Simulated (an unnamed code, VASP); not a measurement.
ZnCu: VASP beside the unnamed code

```
CELL_PARAMETERS angstrom
2.92523 0.00000 0.00000
0.00000 2.92523 0.00000
0.00000 0.00000 2.92523
ATOMIC_POSITIONS crystal
Zn 0.50000 0.50000 0.50000
Cu 0.00000 0.00000 0.00000
```

Change from the starting cell: volume scaled by 0.98, PAW files.

Alike in both runs: task electric field gradients; functional PBE; k mesh 14 × 14 × 14; occupations fermi-dirac, width 0.08 eV; no spin polarisation.

|  | VASP | unnamed code |
| --- | --- | --- |
| version | VASP 6.6.1 | unnamed code |
| potentials or method | VASP PAW PBE potentials, release 64 (Zn, Cu) | PAW with the unnamed code's default frozen-core files, scalar-relativistic |
| plane-wave cutoff (eV) | 520 | 420 |
| valence electrons in the cell | 23 | 31 |

```csv
,VASP,unnamed code,unnamed code less VASP
pressure (GPa),5.5,5.0,-0.58
```

VASP's potentials hold 23 valence electrons a cell and the unnamed code's 31, so a difference there can come from the potentials and not from the codes.
